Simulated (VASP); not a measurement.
# BaZrO3 (a.b) (Pm-3m) in VASP: single point with PBEsol

Aim: the single point of BaZrO3 (a.b) with PBEsol.

Program: VASP 6.6.1. These are calculated values, not measurements. Logs are shortened: lines on timing, memory, paths and dates and some standing lists are left out, and cuts for length are marked.

### 1 The cell of the first run

Symmetry: Pm-3m, No. 221, cubic system. The conventional cell has a = 4.181 Å, b = 4.181 Å, c = 4.181 Å, α = 90.00°, β = 90.00°, γ = 90.00°. Within 3.9 Å of Ba (site symmetry m-3m) lie 12 O at 2.96 Å and 8 Zr at 3.62 Å. Within 2.8 Å of Zr (site symmetry m-3m) lie 6 O at 2.09 Å. O (site symmetry 4/mmm) has 2 Zr at 2.09 Å within 2.8 Å.

### 2 Single point, PBEsol

INCAR

```
SYSTEM = BaZrO3
PREC = Accurate
ENCUT = 600
EDIFF = 1E-6
ISMEAR = 0
SIGMA = 0.02
LREAL = .FALSE.
LASPH = .TRUE.
NELM = 120
ALGO = Normal
ISIF = 2
LWAVE = .FALSE.
LCHARG = .FALSE.
GGA = PS
NBANDS = 28
GGA_COMPAT = .FALSE.
```

KPOINTS

```
regular mesh
0
G
  6 6 6
  0 0 0
```

POSCAR

```
BaZrO3
1.0
    4.1807190589      0.0000000000      0.0000000000
    0.0000000000      4.1807190589      0.0000000000
    0.0000000000      0.0000000000      4.1807190589
Ba Zr O
1 1 3
Direct
    0.0000000000      0.0000000000      0.0000000000
    0.5000000000      0.5000000000      0.5000000000
    0.5000000000      0.5000000000      0.0000000000
    0.0000000000      0.5000000000      0.5000000000
    0.5000000000      0.0000000000      0.5000000000
```

Potentials or basis: VASP PAW PBE potentials, release 64 (Ba_sv, Zr_sv, O).

Command:

```
> cat potpaw_PBE.64/Ba_sv/POTCAR potpaw_PBE.64/Zr_sv/POTCAR potpaw_PBE.64/O/POTCAR > POTCAR
> mpirun -np 1 vasp_std > vasp.out
```

OUTCAR:

```text
SYSTEM = BaZrO3
   PREC = Accurate
   ENCUT = 600
   EDIFF = 1E-6
   ISMEAR = 0
   LREAL = .FALSE.
   LASPH = .TRUE.
   NELM = 120
   ISIF = 2
   GGA = PS

 ion  position               nearest neighbor table
   1  0.000  0.000  0.000-   3 2.96   4 2.96   5 2.96   4 2.96   5 2.96   3 2.96   4 2.96   4 2.96
                             3 2.96   5 2.96   5 2.96   3 2.96   2 3.62   2 3.62   2 3.62   2 3.62
   2  0.500  0.500  0.500-   3 2.09   4 2.09   5 2.09   3 2.09   5 2.09   4 2.09   1 3.62   1 3.62
                             1 3.62   1 3.62   1 3.62   1 3.62   1 3.62   1 3.62
   3  0.500  0.500  0.000-   2 2.09   2 2.09   1 2.96   1 2.96   1 2.96   1 2.96
   4  0.000  0.500  0.500-   2 2.09   2 2.09   1 2.96   1 2.96   1 2.96   1 2.96
   5  0.500  0.000  0.500-   2 2.09   2 2.09   1 2.96   1 2.96   1 2.96   1 2.96

  LATTYP: Found a simple cubic cell.
 ALAT       =     4.1807190589

  Lattice vectors:

 A1 = (   4.1807190589,   0.0000000000,   0.0000000000)
 A2 = (   0.0000000000,   4.1807190589,   0.0000000000)
 A3 = (   0.0000000000,   0.0000000000,   4.1807190589)

Analysis of symmetry for initial positions (statically):
=====================================================================
 Subroutine PRICEL returns:
 Original cell was already a primitive cell.

 Routine SETGRP: Setting up the symmetry group for a
 simple cubic supercell.

 Subroutine GETGRP returns: Found 48 space group operations
 (whereof 48 operations were pure point group operations)
 out of a pool of 48 trial point group operations.

The static configuration has the point symmetry O_h .

Analysis of symmetry for dynamics (positions and initial velocities):
=====================================================================
 Subroutine PRICEL returns:
 Original cell was already a primitive cell.

 Routine SETGRP: Setting up the symmetry group for a
 simple cubic supercell.

 Subroutine GETGRP returns: Found 48 space group operations
 (whereof 48 operations were pure point group operations)
 out of a pool of 48 trial point group operations.

The dynamic configuration has the point symmetry O_h .

 Subroutine INISYM returns: Found 48 space group operations
 (whereof 48 operations are pure point group operations),
 and found     1 'primitive' translations

----------------------------------------------------------------------------------------

                                     Primitive cell

  volume of cell :      73.0723

  direct lattice vectors                    reciprocal lattice vectors
     4.180719059  0.000000000  0.000000000     0.239193303  0.000000000  0.000000000
     0.000000000  4.180719059  0.000000000     0.000000000  0.239193303  0.000000000
     0.000000000  0.000000000  4.180719059     0.000000000  0.000000000  0.239193303

  length of vectors
     4.180719059  4.180719059  4.180719059     0.239193303  0.239193303  0.239193303

  position of ions in fractional coordinates (direct lattice)
     0.000000000  0.000000000  0.000000000
     0.500000000  0.500000000  0.500000000
     0.500000000  0.500000000  0.000000000
     0.000000000  0.500000000  0.500000000
     0.500000000  0.000000000  0.500000000

  ion indices of the primitive-cell ions
   primitive index   ion index
                 1           1
                 2           2
                 3           3
                 4           4
                 5           5

----------------------------------------------------------------------------------------

 KPOINTS: regular mesh

Automatic generation of k-mesh.
 Grid dimensions read from file:
 generate k-points for:    6    6    6

 Generating k-lattice:

  Cartesian coordinates                     Fractional coordinates (reciprocal lattice)
     0.039865550  0.000000000  0.000000000     0.166666667  0.000000000  0.000000000
     0.000000000  0.039865550  0.000000000     0.000000000  0.166666667  0.000000000
     0.000000000  0.000000000  0.039865550     0.000000000  0.000000000  0.166666667

  Length of vectors
     0.039865550  0.039865550  0.039865550

  Shift w.r.t. Gamma in fractional coordinates (k-lattice)
     0.000000000  0.000000000  0.000000000

 Subroutine IBZKPT returns following result:
 ===========================================

 Found     20 irreducible k-points:

 Following reciprocal coordinates:
            Coordinates               Weight
  0.000000  0.000000  0.000000      1.000000
  0.166667  0.000000  0.000000      6.000000
  0.333333  0.000000  0.000000      6.000000
  0.500000  0.000000  0.000000      3.000000
  0.166667  0.166667  0.000000     12.000000
  0.333333  0.166667  0.000000     24.000000
[... 12 lines left out ...]
  0.500000  0.500000  0.333333      6.000000
  0.500000  0.500000  0.500000      1.000000
   k-points           NKPTS =     20   k-points in BZ     NKDIM =     20   number of bands    NBANDS=     28
   number of dos      NEDOS =    301   number of ions     NIONS =      5
   total plane-waves  NPLWV =  46656
   dimension x,y,z NGX =    36 NGY =   36 NGZ =   36
   dimension x,y,z NGXF=    72 NGYF=   72 NGZF=   72
   ions per type =               1   1   3
   NGX,Y,Z   is equivalent  to a cutoff of  14.32, 14.32, 14.32 a.u.
   NGXF,Y,Z  is equivalent  to a cutoff of  28.63, 28.63, 28.63 a.u.
 SYSTEM =  BaZrO3
   PREC   = accura    normal or accurate (medium, high low for compatibility)
   ISTART =      0    job   : 0-new  1-cont  2-samecut
   ICHARG =      2    charge: 1-file 2-atom 10-const
   ISPIN  =      1    spin polarized calculation?
   LNONCOLLINEAR =      F non collinear calculations
   LSORBIT =      F    spin-orbit coupling
   LASPH  =      T    aspherical Exc in radial PAW
   ENCUT  =  600.0 eV  44.10 Ry    6.64 a.u.   8.35  8.35  8.35*2*pi/ulx,y,z
   NELM   =    120;   NELMIN=  2; NELMDL= -5     # of ELM steps
   EDIFF  = 0.1E-05   stopping-criterion for ELM
   LREAL  =      F    real-space projection
   EDIFFG = 0.1E-04   stopping-criterion for IOM
   NSW    =      0    number of steps for IOM
   IBRION =     -1    ionic relax: 0-MD 1-quasi-New 2-CG
   NFREE  =      0    steps in history (QN), initial steepest desc. (CG)
   ISIF   =      2    stress and relaxation
   ISYM   =      2    0-nonsym 1-usesym 2-fastsym
   POTIM  = 0.5000    time-step for ionic-motion
   TEBEG  =    0.0;   TEEND  =   0.0 temperature during run
   PSTRESS=    0.0 pullay stress
   NELECT =      40.0000    total number of electrons
   NUPDOWN=      -1.0000    fix difference up-down
   EMIN   =  10.00;   EMAX   =-10.00  energy-range for DOS
   EFERMI =   0.00;   METHOD = LEGACY
   ISMEAR =     0;   SIGMA  =   0.02  broadening in eV -4-tet -1-fermi 0-gaus
   EFERMI_NEDOS =   21; number of points for ismear=-14 and -15
   IALGO  =     38    algorithm
   IMIX   =      4    mixing-type and parameters
     AMIX     =   0.40;   BMIX     =  1.00
     AMIX_MAG =   1.60;   BMIX_MAG =  1.00
  volume/ion in A,a.u.               =      14.61        98.62
  Fermi-wavevector in a.u.,A,eV,Ry     =   1.339195  2.530712 24.401280  1.793443
  Thomas-Fermi vector in A             =   2.467606
   LORBIT       =      0    0 simple, 1 ext, 2 COOP (PROOUT), +10 PAW based schemes
   GGA     = PS    functional components
   LHFCALC =     F    Hartree Fock is set to
   AEXX    =    0.0000 exact exchange contribution
   IVDW    =     0    specifies the selected vdW correction
   LEPSILON=     F    determine dielectric tensor
   LRPA    =     F    only Hartree local field effects (RPA)
 non-spin polarized calculation
 Gauss-broadening in eV      SIGMA  =   0.02
  energy-cutoff  :      600.00
  volume of cell :       73.07
 maximum number of plane-waves:      2469
 NGX is ok and might be reduce to    36
   NGX = 17   NGY = 17   NGZ = 17

 number of electron      40.0000005 magnetization

 Free energy of the ion-electron system (eV)
  ---------------------------------------------------
  ext. energy  EPLUGINS =         0.00000000
  ---------------------------------------------------
  free energy    TOTEN  =       -43.62714225 eV

  energy without entropy =      -43.62714225  energy(sigma->0) =      -43.62714225

 E-fermi :   3.9339     XC(G=0): -11.0601

 val. band max:        3.6875568892   @ k =   0.5000   0.5000   0.5000
 cond. band min:       6.8108308013   @ k =   0.0000   0.0000   0.0000
 fundamental gap:      3.1232739122
 Fermi energy:         3.9338907855

 k-point     1 :       0.0000    0.0000    0.0000
  band No.  band energies     occupation
      1     -43.1401      2.00000
      2     -21.5295      2.00000
      3     -21.3613      2.00000
      4     -21.3613      2.00000
      5     -21.3613      2.00000
      6     -12.6145      2.00000
[... 20 lines left out ...]
     27      11.2353      0.00000
     28      11.2353      0.00000

 k-point     2 :       0.1667    0.0000    0.0000
  band No.  band energies     occupation
      1     -43.1392      2.00000
      2     -21.6030      2.00000
      3     -21.3594      2.00000
      4     -21.3594      2.00000
      5     -21.3387      2.00000
      6     -12.6243      2.00000
[... 20 lines left out ...]
     27      11.2366      0.00000
     28      11.9084      0.00000

 k-point     3 :       0.3333    0.0000    0.0000
  band No.  band energies     occupation
      1     -43.1374      2.00000
      2     -21.7344      2.00000
      3     -21.3556      2.00000
      4     -21.3556      2.00000
      5     -21.3034      2.00000
      6     -12.7380      2.00000
[... 20 lines left out ...]
     27      11.2856      0.00000
     28      11.4819      0.00000

 k-point     4 :       0.5000    0.0000    0.0000
  band No.  band energies     occupation
      1     -43.1365      2.00000
      2     -21.7960      2.00000
      3     -21.3537      2.00000
      4     -21.3537      2.00000
      5     -21.2872      2.00000
      6     -12.8017      2.00000
[... 454 lines left out ...]
     27      11.9658      0.00000
     28      12.6779      0.00000

 k-point    19 :       0.5000    0.5000    0.3333
  band No.  band energies     occupation
      1     -43.1304      2.00000
      2     -21.6096      2.00000
      3     -21.6096      2.00000
      4     -21.5447      2.00000
      5     -21.4006      2.00000
      6     -11.6456      2.00000
[... 20 lines left out ...]
     27      12.2368      0.00000
     28      13.0300      0.00000

 k-point    20 :       0.5000    0.5000    0.5000
  band No.  band energies     occupation
      1     -43.1295      2.00000
      2     -21.6069      2.00000
      3     -21.6069      2.00000
      4     -21.6069      2.00000
      5     -21.3909      2.00000
      6     -11.3479      2.00000
[... 20 lines left out ...]
     27      12.9037      0.00000
     28      12.9037      0.00000

------------------------ aborting loop because EDIFF is reached ----------------------------------------

  FORCE on cell =-STRESS in cart. coord.  units (eV):
  Direction    XX          YY          ZZ          XY          YZ          ZX
  --------------------------------------------------------------------------------------
  -------------------------------------------------------------------------------------
  Total        0.4693896      0.4693896      0.4693896      0.0000000      0.0000000     -0.0000000
  in kB       10.2917939     10.2917939     10.2917939      0.0000000      0.0000000     -0.0000000
  external PRESSURE =      10.2917939 kB  Pullay stress =       0.0000000 kB

 VOLUME and BASIS-vectors are now :
 -----------------------------------------------------------------------------
  energy-cutoff  :      600.00
  volume of cell :       73.07
      direct lattice vectors                 reciprocal lattice vectors
     4.180719059  0.000000000  0.000000000     0.239193303  0.000000000  0.000000000
     0.000000000  4.180719059  0.000000000     0.000000000  0.239193303  0.000000000
     0.000000000  0.000000000  4.180719059     0.000000000  0.000000000  0.239193303

 POSITION                                       TOTAL-FORCE (eV/Angst)
 -----------------------------------------------------------------------------------
      0.00000      0.00000      0.00000         0.000000      0.000000      0.000000
      2.09036      2.09036      2.09036         0.000000      0.000000      0.000000
      2.09036      2.09036      0.00000         0.000000      0.000000      0.000000
      0.00000      2.09036      2.09036         0.000000      0.000000      0.000000
      2.09036      0.00000      2.09036         0.000000      0.000000      0.000000
 -----------------------------------------------------------------------------------
    total drift:                                0.000000      0.000000      0.000000

  FREE ENERGIE OF THE ION-ELECTRON SYSTEM (eV)
  ---------------------------------------------------
  free  energy   TOTEN  =       -43.6271422479 eV

  energy  without entropy=      -43.6271422479  energy(sigma->0) =      -43.62714225
```

Run time: 58 s. Hardware: 1 thread of Intel Xeon Platinum 8488C (Sapphire Rapids), shared host; peak memory 0.23 GiB.

Results:

| Property | Result |
| --- | --- |
| Free energy | -43.6271 eV |
| Pressure | 1.0 GPa |
| Band gap on the k mesh | 3.12 eV, indirect (least direct gap 3.34 eV) |

Caveat: the PAW data sets were made with another functional, which shifts forces and pressure a little; spin-orbit coupling is left out, which moves the levels of the heavy elements.
